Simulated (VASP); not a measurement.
# GdO (P1) in VASP: a series of runs, part 2 of 2

VASP 6.6.1.

### Step 4. Single point, PBE, collinear spin, ferromagnetic start

Input file INCAR:

```
SYSTEM = GdO
PREC = Accurate
ENCUT = 520
EDIFF = 1E-7
ISMEAR = -1
SIGMA = 0.1
LREAL = .False.
LASPH = .True.
NELM = 150
ALGO = Normal
ISIF = 2
LWAVE = .False.
LCHARG = .False.
ISPIN = 2
MAGMOM = 9.1 0
LORBIT = 11
LMAXMIX = 6
GGA = PE
NBANDS = 23
```

Input file KPOINTS:

```
regular mesh
0
Gamma
  6 6 6
  0 0 0
```

Input file POSCAR:

```
GdO
1.0
    0.0000000000      2.7000000000      2.7000000000
    2.7000000000      0.0000000000      2.7000000000
    2.7000000000      2.7000000000      0.0000000000
Gd O
1 1
Direct
    0.9797470370      0.0057129630      0.0028070370
    0.2134500000      0.2530300000      0.2548900000
```

Potentials or basis: VASP PAW PBE potentials, release 64 (Gd, O).

Run with:

```bash
cat potpaw_PBE.64/Gd/POTCAR potpaw_PBE.64/O/POTCAR > POTCAR
mpirun -np 1 vasp_std > vasp.out
```

OUTCAR:

```text
SYSTEM = GdO
   PREC = Accurate
   ENCUT = 520
   EDIFF = 1E-7
   ISMEAR = -1
   LREAL = .False.
   LASPH = .True.
   NELM = 150
   ISIF = 2
   ISPIN = 2
   LORBIT = 11
   GGA = PE

 ion  position               nearest neighbor table
   1  0.980  0.006  0.003-   2 2.29   2 2.33   2 2.35   2 2.39
   2  0.213  0.253  0.255-   1 2.29   1 2.33   1 2.35   1 2.39

  LATTYP: Found a face centered cubic cell.
 ALAT       =     5.4000000000

  Lattice vectors:

 A1 = (   0.0000000000,   2.7000000000,   2.7000000000)
 A2 = (   2.7000000000,   0.0000000000,   2.7000000000)
 A3 = (   2.7000000000,   2.7000000000,   0.0000000000)

Analysis of symmetry for initial positions (statically):
=====================================================================
 Subroutine PRICEL returns:
 Original cell was already a primitive cell.

 Routine SETGRP: Setting up the symmetry group for a
 face centered cubic supercell.

 Subroutine GETGRP returns: Found  1 space group operations
 (whereof  1 operations were pure point group operations)
 out of a pool of 48 trial point group operations.

The static configuration has the point symmetry C_1 .

Analysis of symmetry for dynamics (positions and initial velocities):
=====================================================================
 Subroutine PRICEL returns:
 Original cell was already a primitive cell.

 Routine SETGRP: Setting up the symmetry group for a
 face centered cubic supercell.

 Subroutine GETGRP returns: Found  1 space group operations
 (whereof  1 operations were pure point group operations)
 out of a pool of 48 trial point group operations.

The dynamic configuration has the point symmetry C_1 .

Analysis of structural, dynamic, and magnetic symmetry:
=====================================================================
 Subroutine PRICEL returns:
 Original cell was already a primitive cell.

 Routine SETGRP: Setting up the symmetry group for a
 face centered cubic supercell.

 Subroutine GETGRP returns: Found  1 space group operations
 (whereof  1 operations were pure point group operations)
 out of a pool of 48 trial point group operations.

The overall configuration has the point symmetry C_1 .

 Subroutine INISYM returns: Found  1 space group operations
 (whereof  1 operations are pure point group operations),
 and found     1 'primitive' translations

----------------------------------------------------------------------------------------

                                     Primitive cell

  volume of cell :      39.3660

  direct lattice vectors                    reciprocal lattice vectors
     0.000000000  2.700000000  2.700000000    -0.185185185  0.185185185  0.185185185
     2.700000000  0.000000000  2.700000000     0.185185185 -0.185185185  0.185185185
     2.700000000  2.700000000  0.000000000     0.185185185  0.185185185 -0.185185185

  length of vectors
     3.818376618  3.818376618  3.818376618     0.320750150  0.320750150  0.320750150

  position of ions in fractional coordinates (direct lattice)
     0.979747037  0.005712963  0.002807037
     0.213450000  0.253030000  0.254890000

  ion indices of the primitive-cell ions
[... 67 lines left out ...]
   ISTART =      0    job   : 0-new  1-cont  2-samecut
   ICHARG =      2    charge: 1-file 2-atom 10-const
   ISPIN  =      2    spin polarized calculation?
   LNONCOLLINEAR =      F non collinear calculations
   LSORBIT =      F    spin-orbit coupling
   LASPH  =      T    aspherical Exc in radial PAW
   ENCUT  =  520.0 eV  38.22 Ry    6.18 a.u.   7.10  7.10  7.10*2*pi/ulx,y,z
   NELM   =    150;   NELMIN=  2; NELMDL= -5     # of ELM steps
   EDIFF  = 0.1E-06   stopping-criterion for ELM
   LREAL  =      F    real-space projection
   EDIFFG = 0.1E-05   stopping-criterion for IOM
   NSW    =      0    number of steps for IOM
   IBRION =     -1    ionic relax: 0-MD 1-quasi-New 2-CG
   NFREE  =      0    steps in history (QN), initial steepest desc. (CG)
   ISIF   =      2    stress and relaxation
   ISYM   =      2    0-nonsym 1-usesym 2-fastsym
   POTIM  = 0.5000    time-step for ionic-motion
   TEBEG  =    0.0;   TEEND  =   0.0 temperature during run
   PSTRESS=    0.0 pullay stress
   NELECT =      24.0000    total number of electrons
   NUPDOWN=      -1.0000    fix difference up-down
   EMIN   =  10.00;   EMAX   =-10.00  energy-range for DOS
   EFERMI =   0.00;   METHOD = LEGACY
   ISMEAR =    -1;   SIGMA  =   0.10  broadening in eV -4-tet -1-fermi 0-gaus
   EFERMI_NEDOS =   21; number of points for ismear=-14 and -15
   IALGO  =     38    algorithm
   IMIX   =      4    mixing-type and parameters
     AMIX     =   0.40;   BMIX     =  1.00
     AMIX_MAG =   1.60;   BMIX_MAG =  1.00
  volume/ion in A,a.u.               =      19.68       132.83
  Fermi-wavevector in a.u.,A,eV,Ry     =   1.388156  2.623234 26.218100  1.926976
  Thomas-Fermi vector in A             =   2.512309
   LORBIT       =     11    0 simple, 1 ext, 2 COOP (PROOUT), +10 PAW based schemes
   GGA     = PE    functional components
   LHFCALC =     F    Hartree Fock is set to
   AEXX    =    0.0000 exact exchange contribution
   IVDW    =     0    specifies the selected vdW correction
   LEPSILON=     F    determine dielectric tensor
   LRPA    =     F    only Hartree local field effects (RPA)
 spin polarized calculation
  energy-cutoff  :      520.00
  volume of cell :       39.37
 maximum number of plane-waves:      1068
   NGX = 15   NGY = 15   NGZ = 15

 number of electron      24.0000000 magnetization       7.5215539

 Free energy of the ion-electron system (eV)
  ---------------------------------------------------
  ext. energy  EPLUGINS =         0.00000000
  ---------------------------------------------------
  free energy    TOTEN  =       -22.07524051 eV

  energy without entropy =      -22.00008026  energy(sigma->0) =      -22.03766039

 E-fermi :   4.1009     XC(G=0): -10.0780

 val. band max:        4.0976559676   @ k =   0.3333   0.1667   0.3333
 cond. band min:       4.1035187248   @ k =  -0.1667   0.5000  -0.1667
 fundamental gap:      0.0058627571
 Fermi energy:         4.1009341183

 spin component 1

 k-point     1 :       0.0000    0.0000    0.0000
  band No.  band energies     occupation
      1     -41.3620      1.00000
      2     -18.6499      1.00000
      3     -18.6417      1.00000
      4     -18.6403      1.00000
      5     -15.3615      1.00000
      6      -1.8507      1.00000
[... 613 lines left out ...]
     22      12.3903      0.00000
     23      15.3984      0.00000

 [... further k-points ...]

 spin component 2

 k-point     1 :       0.0000    0.0000    0.0000
  band No.  band energies     occupation
      1     -38.2077      1.00000
      2     -16.3598      1.00000
      3     -16.3376      1.00000
      4     -16.3306      1.00000
      5     -15.3039      1.00000
      6      -1.4893      1.00000
[... 613 lines left out ...]
     22      13.5302      0.00000
     23      16.4891      0.00000

 [... further k-points ...]

------------------------ aborting loop because EDIFF is reached ----------------------------------------

  FORCE on cell =-STRESS in cart. coord.  units (eV):
  Direction    XX          YY          ZZ          XY          YZ          ZX
  --------------------------------------------------------------------------------------
  -------------------------------------------------------------------------------------
  Total       -0.0557328     -0.0479009     -0.0419348      0.1323419      0.0437040      0.1009340
  in kB       -2.2682987     -1.9495424     -1.7067275      5.3862530      1.7787306      4.1079652
  external PRESSURE =      -1.9748562 kB  Pullay stress =       0.0000000 kB

 VOLUME and BASIS-vectors are now :
 -----------------------------------------------------------------------------
  energy-cutoff  :      520.00
  volume of cell :       39.37
      direct lattice vectors                 reciprocal lattice vectors
     0.000000000  2.700000000  2.700000000    -0.185185185  0.185185185  0.185185185
     2.700000000  0.000000000  2.700000000     0.185185185 -0.185185185  0.185185185
     2.700000000  2.700000000  0.000000000     0.185185185  0.185185185 -0.185185185

 POSITION                                       TOTAL-FORCE (eV/Angst)
 -----------------------------------------------------------------------------------
      0.02300      2.65290      2.66074        -0.035411     -0.082444     -0.107057
      1.37138      1.26452      1.25950         0.035411      0.082444      0.107057
 -----------------------------------------------------------------------------------
    total drift:                                0.001199      0.000057      0.000157

  FREE ENERGIE OF THE ION-ELECTRON SYSTEM (eV)
  ---------------------------------------------------
  free  energy   TOTEN  =       -22.0752405108 eV

  energy  without entropy=      -22.0000802640  energy(sigma->0) =      -22.03766039

 total charge

# of ion       s       p       d       f       tot
--------------------------------------------------
    1        2.032   5.633   0.472   7.087  15.225
    2        1.568   3.428   0.000   0.000   4.997
--------------------------------------------------
tot          3.601   9.062   0.472   7.087  20.222

 magnetization (x)

# of ion       s       p       d       f       tot
--------------------------------------------------
    1        0.001  -0.056   0.171   6.728   6.844
    2        0.002  -0.017   0.000   0.000  -0.015
--------------------------------------------------
tot          0.003  -0.073   0.171   6.728   6.828
```

OSZICAR:

```text
N       E                     dE             d eps       ncg     rms          rms(c)
DAV:   1     0.156805694357E+03    0.15681E+03   -0.88728E+03 14714   0.549E+03
DAV:   2    -0.568797024290E+00   -0.15737E+03   -0.13559E+03 14762   0.482E+02
[... 11 lines left out ...]
DAV:  14    -0.220752254813E+02   -0.24605E-04   -0.14312E-04 17324   0.414E-01    0.153E-01
DAV:  15    -0.220752353039E+02   -0.98226E-05   -0.53972E-05 16258   0.214E-01    0.605E-02
DAV:  16    -0.220752394990E+02   -0.41951E-05   -0.15890E-05 18696   0.704E-02    0.854E-02
DAV:  17    -0.220752411672E+02   -0.16682E-05   -0.18598E-06 17958   0.296E-02    0.704E-02
DAV:  18    -0.220752405903E+02    0.57691E-06   -0.24845E-06 14839   0.619E-02    0.114E-02
DAV:  19    -0.220752405108E+02    0.79468E-07   -0.57500E-07 14599   0.278E-02
   1 F= -.22075241E+02 E0= -.22037660E+02  d E =-.751602E-01  mag=     7.5215
```

stdout:

```text
POSCAR found type information on POSCAR GdO
 POSCAR found :  2 types and       2 ions
 scaLAPACK will be used
 LDA part: xc-table for (Slater+PW92), standard interpolation
 POSCAR, INCAR and KPOINTS ok, starting setup
 FFT: planning ... GRIDC
 FFT: planning ... GRID_SOFT
 FFT: planning ... GRID
 WAVECAR not read
 entering main loop
```

Wall time 2.4 min (1 thread of Intel Xeon 6975P-C (Granite Rapids), shared host); peak memory 0.3 GiB.

What came out:

```yaml
Free_energy: -22.0752 eV
Pressure: -0.2 GPa
Largest_force: 0.140 eV/Å
Net_moment: 7.52 μB per cell
Site_moments: Gd +6.84; O -0.01 μB
Valence_electrons_inside_the_program's_atomic_spheres: Gd 15.22; O 5.00
```

Forces on the atoms (eV/Å):
```
Gd  -0.035 -0.082 -0.107
O    0.035  0.082  0.107
```

Caveat: spin-orbit coupling is left out, which moves the levels of the heavy elements; a cell with one magnetic atom can't hold antiferromagnetic order, which such compounds often take; semilocal functionals describe open f shells poorly, which spoils levels, moments and volumes. The state reached can hang on the start; a lower one may exist.

### Step 5. Summary

```csv
cell,gap on the mesh (eV),pressure (GPa),moment (μB),largest force (eV/Å)
"as given, atomic positions A",none,-0.2,7.52,0.16
"as given, atomic positions B",none,-0.1,7.52,0.21
"as given, atomic positions C",none,-0.2,7.52,0.14
```

Alike in all rows: task single point; level PBE; potentials or basis VASP PAW PBE potentials, release 64 (Gd, O); spin collinear, ferromagnetic start; k mesh 6 × 6 × 6; cutoff (eV) 520; smearing fermi-dirac 0.1 eV.

Caveats: spin-orbit coupling is left out, which moves the levels of the heavy elements; a cell with one magnetic atom can't hold antiferromagnetic order, which such compounds often take; semilocal functionals describe open f shells poorly, which spoils levels, moments and volumes.

Absolute energies hang on the potentials; compare differences alone.
